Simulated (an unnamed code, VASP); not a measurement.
**HC8Cl in VASP and in the unnamed code**

Contents of INCAR:

```
ALGO = Normal
DIPOL = 0.5 0.5 0.256
EDIFF = 1E-6
ENCUT = 520
GGA = PE
GGA_COMPAT = False
IDIPOL = 3
ISIF = 2
ISMEAR = 0
IVDW = 12
LASPH = True
LCHARG = False
LDIPOL = True
LREAL = False
LWAVE = False
NBANDS = 31
NELM = 120
NELMDL = -8
PREC = Accurate
SIGMA = 0.1
```

KPOINTS

```
k-points
0
Gamma
  6 6 1
```

POSCAR

```
HC8Cl
1.0
    4.9314011751      0.0000000000      0.0000000000
   -2.4657005876      4.2707186939      0.0000000000
    0.0000000000      0.0000000000     18.0000000000
C Cl H
8 1 1
Direct
    0.1666666667      0.3333333333      0.2222222222
    0.1666666667      0.8333333333      0.2222222222
    0.6666666667      0.3333333333      0.2222222222
    0.6666666667      0.8333333333      0.2222222222
    0.3333333333      0.1666666667      0.2222222222
    0.3333333333      0.6666666667      0.2222222222
    0.8333333333      0.1666666667      0.2222222222
    0.8333333333      0.6666666667      0.2222222222
    0.0206635381      0.3333333333      0.3888888889
    0.3126697953      0.3333333333      0.3888888889
```

Input for the unnamed code:

```yaml
crystal:
  lattice:
    - [4.9314011751, 0.0, 0.0]
    - [-2.4657005876, 4.2707186939, 0.0]
    - [0.0, 0.0, 18.0]
  atoms:
    - { symbol: C, position: [0.1666666667, 0.3333333333, 0.2222222222] }
    - { symbol: C, position: [0.1666666667, 0.8333333333, 0.2222222222] }
    - { symbol: C, position: [0.6666666667, 0.3333333333, 0.2222222222] }
    - { symbol: C, position: [0.6666666667, 0.8333333333, 0.2222222222] }
    - { symbol: C, position: [0.3333333333, 0.1666666667, 0.2222222222] }
    - { symbol: C, position: [0.3333333333, 0.6666666667, 0.2222222222] }
    - { symbol: C, position: [0.8333333333, 0.1666666667, 0.2222222222] }
    - { symbol: C, position: [0.8333333333, 0.6666666667, 0.2222222222] }
    - { symbol: Cl, position: [0.0206635381, 0.3333333333, 0.3888888889] }
    - { symbol: H, position: [0.3126697953, 0.3333333333, 0.3888888889] }
basis:
  ecutwfc: 420
kpoints:
  mp_grid: { grid: [6, 6, 1] }
hamiltonian:
  xc: pbe
  pseudopotentials: { kind: paw, paw: { folder: soft_1 } }
  dispersion: d3bj
scf:
  occupations: { method: gaussian, width: 0.1 }
output:
  forces: true
  eigenvalues: true
efield:
  axis: 3
  dipole_correction: true
  ramp_width: 0.04
```

Alike in both runs: task single point; functional PBE; dispersion D3(BJ); k mesh 6 × 6 × 1; occupations gaussian, width 0.1 eV; no spin polarisation.

```csv
,VASP,unnamed code
version,VASP 6.6.1,unnamed code
potentials or method,"VASP PAW PBE potentials, release 64 (C, Cl, H), cutoff 520 eV","scalar-relativistic, plane waves, PAW"
valence electrons in the cell,40,40
```

VASP gave:

| Item | Value |
| --- | --- |
| gap on the k mesh at the Fermi level (eV) | 0.02 |
| least direct gap on the mesh (eV) | 0.02 |
| rms of the force components (eV/Å) | 0.798 |

Problem. What did the unnamed code give for the same quantities?

Solution. gap on the k mesh at the Fermi level (eV): 0.02; least direct gap on the mesh (eV): 0.02; rms of the force components (eV/Å): 0.784.

Atom by atom the forces differ by 0.014 eV/Å (rms over components).

Cost of the runs:

|  | VASP | unnamed code |
| --- | --- | --- |
| wall time | not given | 21 s |
| run on | 1 core | 1 thread |
| processor | Intel Xeon 8259CL | Arm Neoverse V1 |
| launch command | `mpirun -np 1 vasp_std > vasp.out` | `dft run input.yaml --threads 1 --pin off --max-ram 3072MiB --backend cpu --events-out ev --progress --plain --runs-dir out` |

Each time is that of a single run on a shared host, so it is rough. A run may also have computed things that aren't shown. The unnamed code was a development build.
